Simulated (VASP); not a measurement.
Wanted: the native input for a VASP 6.6.1 run.

- Task: single point
- Functional: LDA
- Potentials or basis: VASP PAW LDA potentials, release 64 (H, Si, C, O)
- Cutoff: 520 eV
- k mesh: 2 × 2 × 1
- Occupations: fermi-dirac, width 0.05 eV
- Spin: no spin polarisation
- Dipole correction: no
- Further INCAR settings: LREAL = Auto; ALGO = Normal; EDIFF = 1e-06; NBANDS = 58

The structure of Si16H6CO lies in POSCAR:

```
Si16H6CO
1.0
    7.6791800000      0.0000000000      0.0000000000
    3.8395900000      6.6503650000      0.0000000000
    0.0000000000      0.0000000000     19.8687650000
H Si C O
6 16 1 1
Direct
    0.1666668792      0.1666675438      0.0503302545
    0.6666681814      0.1666675438      0.0503302545
    0.1666662146      0.6666701752      0.0503302545
    0.6666675168      0.6666701752      0.0503302545
   -0.0650239576      0.6051246811      0.3811409516
    0.5524270515      0.4893265257      0.3847043337
    0.1666668792      0.1666675438      0.1258256364
    0.6666681814      0.1666675438      0.1258256364
    0.1666662146      0.6666701752      0.1258256364
    0.6666675168      0.6666701752      0.1258256364
   -0.1621204528      0.3161931714      0.1295500752
    0.3307597720      0.3390039494      0.1618721647
   -0.1618898710      0.8287815782      0.1602313984
    0.3317624075      0.8319994466      0.1629089679
   -0.2340947526      0.5814568073      0.2327321301
    0.3336959606      0.3385227728      0.2754272850
   -0.1913793759      0.8265561364      0.2742143259
    0.4884140592      0.7837765296      0.2685773373
    0.1327744811     -0.2433851375      0.2329636492
    0.5173019539      0.0294419930      0.3241117402
    0.0142217421      0.5104682224      0.3167987542
    0.5115207575      0.4892814154      0.3129082255
    1.0346723035      0.1474806270      0.3844275173
    1.0770194098      0.2115522983      0.3380481877
```

These files were run (other wordings do the same):

INCAR

```
PREC = Accurate ; ENCUT = 520
EDIFF = 1E-6 ; ISMEAR = -1
SIGMA = 0.05 ; LREAL = Auto
LASPH = T ; NELM = 100
ALGO = Normal ; ISIF = 2
LWAVE = F ; LCHARG = F
NBANDS = 58
```

KPOINTS

```
regular mesh
0
Gamma
  2 2 1
```

Potentials or basis: VASP PAW LDA potentials, release 64 (H, Si, C, O).

Run with:

```sh
$ cat potpaw_LDA.64/H/POTCAR potpaw_LDA.64/Si/POTCAR potpaw_LDA.64/C/POTCAR potpaw_LDA.64/O/POTCAR > POTCAR
$ mpirun -np 1 vasp_std > vasp.out
```

It gave:

```yaml
Largest_force: 6.964 eV/Å
Band_gap_on_the_k_mesh: 0.05 eV (least direct gap 0.45 eV)
```

Caveat: the k points lie up to 0.47 Å⁻¹ apart; there is no dipole correction, which matters where the two faces differ.

Run time: 6.6 min on 1 thread of Intel(R) Xeon(R) 6975P-C (Granite Rapids), with other jobs on the host, peak memory 0.79 GiB.
